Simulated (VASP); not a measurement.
# Ga3Cl (Pm-3m) in VASP: notebook, part 3 of 3

VASP 6.6.1.

## Step 4: Single point, PBE

INCAR

```
SYSTEM = Ga3Cl
PREC = Accurate
ENCUT = 500
EDIFF = 1E-6
ISMEAR = -1
SIGMA = 0.1
LREAL = .FALSE.
LASPH = .TRUE.
NELM = 120
ALGO = Normal
ISIF = 2
LWAVE = .FALSE.
LCHARG = .TRUE.
GGA = PE
LELF = .TRUE.
LVHAR = .TRUE.
NBANDS = 31
GGA_COMPAT = .FALSE.
```

KPOINTS

```
regular mesh
0
G
  5 5 5
  0 0 0
```

POSCAR

```
Ga3Cl
1.0
    4.4745014251      0.0000000000      0.0000000000
    0.0000000000      4.4745014251      0.0000000000
    0.0000000000      0.0000000000      4.4745014251
Cl Ga
1 3
Direct
    0.0000000000      0.0000000000      0.0000000000
    0.0000000000      0.5000000000      0.5000000000
    0.5000000000      0.0000000000      0.5000000000
    0.5000000000      0.5000000000      0.0000000000
```

Potentials or basis: VASP PAW PBE potentials, release 64 (Cl, Ga_d).

Started as:

```bash
cat potpaw_PBE.64/Cl/POTCAR potpaw_PBE.64/Ga_d/POTCAR > POTCAR
mpirun -np 1 vasp_std > vasp.out
```

OUTCAR:

```text
SYSTEM = Ga3Cl
   PREC = Accurate
   ENCUT = 500
   EDIFF = 1E-6
   ISMEAR = -1
   LREAL = .FALSE.
   LASPH = .TRUE.
   NELM = 120
   ISIF = 2
   GGA = PE

 ion  position               nearest neighbor table
   1  0.000  0.000  0.000-
   2  0.000  0.500  0.500-
   3  0.500  0.000  0.500-
   4  0.500  0.500  0.000-

  LATTYP: Found a simple cubic cell.
 ALAT       =     4.4745014251

  Lattice vectors:

 A1 = (   4.4745014251,   0.0000000000,   0.0000000000)
 A2 = (   0.0000000000,   4.4745014251,   0.0000000000)
 A3 = (   0.0000000000,   0.0000000000,   4.4745014251)

Analysis of symmetry for initial positions (statically):
=====================================================================
 Subroutine PRICEL returns:
 Original cell was already a primitive cell.

 Routine SETGRP: Setting up the symmetry group for a
 simple cubic supercell.

 Subroutine GETGRP returns: Found 48 space group operations
 (whereof 48 operations were pure point group operations)
 out of a pool of 48 trial point group operations.

The static configuration has the point symmetry O_h .

Analysis of symmetry for dynamics (positions and initial velocities):
=====================================================================
 Subroutine PRICEL returns:
 Original cell was already a primitive cell.

 Routine SETGRP: Setting up the symmetry group for a
 simple cubic supercell.

 Subroutine GETGRP returns: Found 48 space group operations
 (whereof 48 operations were pure point group operations)
 out of a pool of 48 trial point group operations.

The dynamic configuration has the point symmetry O_h .

 Subroutine INISYM returns: Found 48 space group operations
 (whereof 48 operations are pure point group operations),
 and found     1 'primitive' translations

----------------------------------------------------------------------------------------

                                     Primitive cell

  volume of cell :      89.5847

  direct lattice vectors                    reciprocal lattice vectors
     4.474501425  0.000000000  0.000000000     0.223488587  0.000000000  0.000000000
     0.000000000  4.474501425  0.000000000     0.000000000  0.223488587  0.000000000
     0.000000000  0.000000000  4.474501425     0.000000000  0.000000000  0.223488587

  length of vectors
     4.474501425  4.474501425  4.474501425     0.223488587  0.223488587  0.223488587

  position of ions in fractional coordinates (direct lattice)
     0.000000000  0.000000000  0.000000000
     0.000000000  0.500000000  0.500000000
     0.500000000  0.000000000  0.500000000
     0.500000000  0.500000000  0.000000000

  ion indices of the primitive-cell ions
   primitive index   ion index
                 1           1
                 2           2
                 3           3
                 4           4

----------------------------------------------------------------------------------------

 KPOINTS: regular mesh

Automatic generation of k-mesh.
 Grid dimensions read from file:
 generate k-points for:    5    5    5

 Generating k-lattice:

  Cartesian coordinates                     Fractional coordinates (reciprocal lattice)
     0.044697717  0.000000000  0.000000000     0.200000000  0.000000000  0.000000000
     0.000000000  0.044697717  0.000000000     0.000000000  0.200000000  0.000000000
     0.000000000  0.000000000  0.044697717     0.000000000  0.000000000  0.200000000

  Length of vectors
     0.044697717  0.044697717  0.044697717

  Shift w.r.t. Gamma in fractional coordinates (k-lattice)
     0.000000000  0.000000000  0.000000000

 Subroutine IBZKPT returns following result:
 ===========================================

 Found     10 irreducible k-points:

 Following reciprocal coordinates:
            Coordinates               Weight
  0.000000  0.000000  0.000000      1.000000
  0.200000  0.000000  0.000000      6.000000
  0.400000  0.000000  0.000000      6.000000
  0.200000  0.200000  0.000000     12.000000
  0.400000  0.200000  0.000000     24.000000
  0.400000  0.400000  0.000000     12.000000
  0.200000  0.200000  0.200000      8.000000
  0.400000  0.200000  0.200000     24.000000
  0.400000  0.400000  0.200000     24.000000
  0.400000  0.400000  0.400000      8.000000
   k-points           NKPTS =     10   k-points in BZ     NKDIM =     10   number of bands    NBANDS=     31
   number of dos      NEDOS =    301   number of ions     NIONS =      4
   total plane-waves  NPLWV =  46656
   dimension x,y,z NGX =    36 NGY =   36 NGZ =   36
   dimension x,y,z NGXF=    72 NGYF=   72 NGZF=   72
   ions per type =               1   3
   NGX,Y,Z   is equivalent  to a cutoff of  13.38, 13.38, 13.38 a.u.
   NGXF,Y,Z  is equivalent  to a cutoff of  26.75, 26.75, 26.75 a.u.
 SYSTEM =  Ga3Cl
   PREC   = accura    normal or accurate (medium, high low for compatibility)
   ISTART =      0    job   : 0-new  1-cont  2-samecut
   ICHARG =      2    charge: 1-file 2-atom 10-const
   ISPIN  =      1    spin polarized calculation?
   LNONCOLLINEAR =      F non collinear calculations
   LSORBIT =      F    spin-orbit coupling
   LASPH  =      T    aspherical Exc in radial PAW
   ENCUT  =  500.0 eV  36.75 Ry    6.06 a.u.   8.16  8.16  8.16*2*pi/ulx,y,z
   NELM   =    120;   NELMIN=  2; NELMDL= -5     # of ELM steps
   EDIFF  = 0.1E-05   stopping-criterion for ELM
   LREAL  =      F    real-space projection
   EDIFFG = 0.1E-04   stopping-criterion for IOM
   NSW    =      0    number of steps for IOM
   IBRION =     -1    ionic relax: 0-MD 1-quasi-New 2-CG
   NFREE  =      0    steps in history (QN), initial steepest desc. (CG)
   ISIF   =      2    stress and relaxation
   ISYM   =      2    0-nonsym 1-usesym 2-fastsym
   POTIM  = 0.5000    time-step for ionic-motion
   TEBEG  =    0.0;   TEEND  =   0.0 temperature during run
   PSTRESS=    0.0 pullay stress
   NELECT =      46.0000    total number of electrons
   NUPDOWN=      -1.0000    fix difference up-down
   EMIN   =  10.00;   EMAX   =-10.00  energy-range for DOS
   EFERMI =   0.00;   METHOD = LEGACY
   ISMEAR =    -1;   SIGMA  =   0.10  broadening in eV -4-tet -1-fermi 0-gaus
   EFERMI_NEDOS =   21; number of points for ismear=-14 and -15
   IALGO  =     38    algorithm
   IMIX   =      4    mixing-type and parameters
     AMIX     =   0.40;   BMIX     =  1.00
     AMIX_MAG =   1.60;   BMIX_MAG =  1.00
  volume/ion in A,a.u.               =      22.40       151.14
  Fermi-wavevector in a.u.,A,eV,Ry     =   1.310940  2.477317 23.382476  1.718563
  Thomas-Fermi vector in A             =   2.441436
   LORBIT       =      0    0 simple, 1 ext, 2 COOP (PROOUT), +10 PAW based schemes
   GGA     = PE    functional components
   LHFCALC =     F    Hartree Fock is set to
   AEXX    =    0.0000 exact exchange contribution
   IVDW    =     0    specifies the selected vdW correction
   LEPSILON=     F    determine dielectric tensor
   LRPA    =     F    only Hartree local field effects (RPA)
 non-spin polarized calculation
  energy-cutoff  :      500.00
  volume of cell :       89.58
 maximum number of plane-waves:      2301
 NGX is ok and might be reduce to    36

 number of electron      45.9999971 magnetization

 Free energy of the ion-electron system (eV)
  ---------------------------------------------------
  ext. energy  EPLUGINS =         0.00000000
  ---------------------------------------------------
  free energy    TOTEN  =       -10.76497185 eV

  energy without entropy =      -10.68110905  energy(sigma->0) =      -10.72304045

 E-fermi :   4.4485     XC(G=0):  -9.9252

 val. band max:        4.3938559736   @ k =   0.4000   0.4000   0.2000
 cond. band min:       4.5417517485   @ k =   0.4000   0.2000   0.0000
 fundamental gap:      0.1478957749
 Fermi energy:         4.4484548714

 k-point     1 :       0.0000    0.0000    0.0000
  band No.  band energies     occupation
      1     -11.8531      2.00000
      2     -10.7892      2.00000
      3     -10.7892      2.00000
      4     -10.7892      2.00000
      5     -10.7704      2.00000
      6     -10.7704      2.00000
[... 23 lines left out ...]
     30      11.4297      0.00000
     31      11.4611      0.00000
[... 275 lines left out ...]
      1     -11.7277      2.00000
      2     -10.7542      2.00000
      3     -10.7542      2.00000
      4     -10.7408      2.00000
      5     -10.7381      2.00000
      6     -10.7233      2.00000
[... 23 lines left out ...]
     30      12.3395      0.00000
     31      12.3395      0.00000

------------------------ aborting loop because EDIFF is reached ----------------------------------------

  FORCE on cell =-STRESS in cart. coord.  units (eV):
  Direction    XX          YY          ZZ          XY          YZ          ZX
  --------------------------------------------------------------------------------------
  -------------------------------------------------------------------------------------
  Total       -0.0020939     -0.0020939     -0.0020939      0.0000000      0.0000000     -0.0000000
  in kB       -0.0374478     -0.0374478     -0.0374478      0.0000000      0.0000000     -0.0000000
  external PRESSURE =      -0.0374478 kB  Pullay stress =       0.0000000 kB

 VOLUME and BASIS-vectors are now :
 -----------------------------------------------------------------------------
  energy-cutoff  :      500.00
  volume of cell :       89.58
      direct lattice vectors                 reciprocal lattice vectors
     4.474501425  0.000000000  0.000000000     0.223488587  0.000000000  0.000000000
     0.000000000  4.474501425  0.000000000     0.000000000  0.223488587  0.000000000
     0.000000000  0.000000000  4.474501425     0.000000000  0.000000000  0.223488587

 POSITION                                       TOTAL-FORCE (eV/Angst)
 -----------------------------------------------------------------------------------
      0.00000      0.00000      0.00000         0.000000      0.000000      0.000000
      0.00000      2.23725      2.23725         0.000000      0.000000      0.000000
      2.23725      0.00000      2.23725         0.000000      0.000000      0.000000
      2.23725      2.23725      0.00000         0.000000      0.000000      0.000000
 -----------------------------------------------------------------------------------
    total drift:                                0.000000      0.000000      0.000000

  FREE ENERGIE OF THE ION-ELECTRON SYSTEM (eV)
  ---------------------------------------------------
  free  energy   TOTEN  =       -10.7649718514 eV

  energy  without entropy=      -10.6811090535  energy(sigma->0) =      -10.72304045
```

OSZICAR:

```text
N       E                     dE             d eps       ncg     rms          rms(c)
DAV:   1     0.343777105548E+03    0.34378E+03   -0.21635E+04   655   0.237E+03
DAV:   2     0.382054700362E+02   -0.30557E+03   -0.29117E+03   641   0.531E+02
DAV:   3    -0.856623617053E+01   -0.46772E+02   -0.44959E+02   725   0.143E+02
DAV:   4    -0.108821110315E+02   -0.23159E+01   -0.23006E+01   751   0.330E+01
DAV:   5    -0.109521251709E+02   -0.70014E-01   -0.70001E-01   802   0.550E+00    0.719E+00
DAV:   6    -0.107820899982E+02    0.17004E+00   -0.36172E-01   876   0.459E+00    0.416E+00
DAV:   7    -0.107668091624E+02    0.15281E-01   -0.87312E-02   784   0.170E+00    0.106E+00
DAV:   8    -0.107648399404E+02    0.19692E-02   -0.11099E-02   829   0.847E-01    0.217E-01
DAV:   9    -0.107649421355E+02   -0.10220E-03   -0.16495E-03   769   0.298E-01    0.617E-02
DAV:  10    -0.107649504091E+02   -0.82736E-05   -0.18181E-04   719   0.129E-01    0.319E-02
DAV:  11    -0.107649732283E+02   -0.22819E-04   -0.33968E-05   764   0.444E-02    0.651E-03
DAV:  12    -0.107649716490E+02    0.15793E-05   -0.53588E-06   734   0.250E-02    0.813E-03
DAV:  13    -0.107649718514E+02   -0.20243E-06   -0.82705E-07   443   0.990E-03
   1 F= -.10764972E+02 E0= -.10723040E+02  d E =-.838628E-01
```

It took 30 s on 1 thread of Intel Xeon 8481C, shared host; peak memory 0.2 GiB.

Results:

| Quantity | Value |
| --- | --- |
| Free energy | -10.7650 eV |
| Pressure | 0.0 GPa |
| Band gap on the k mesh | zero (bands 23 and 24 overlap by 0.42 eV) |

Levels at points of the mesh, in eV from the Fermi level:
```csv
k point,band 19,band 20,band 21,band 22,band 23,band 24,band 25,band 26,band 27,band 28
"(0.00, 0.00, 0.00)",-4.91,-4.91,-2.99,-2.99,0.23,0.23,0.23,4.30,4.30,4.30
```

The gap in the log of VASP goes by the Fermi energy; the results here count the filled bands.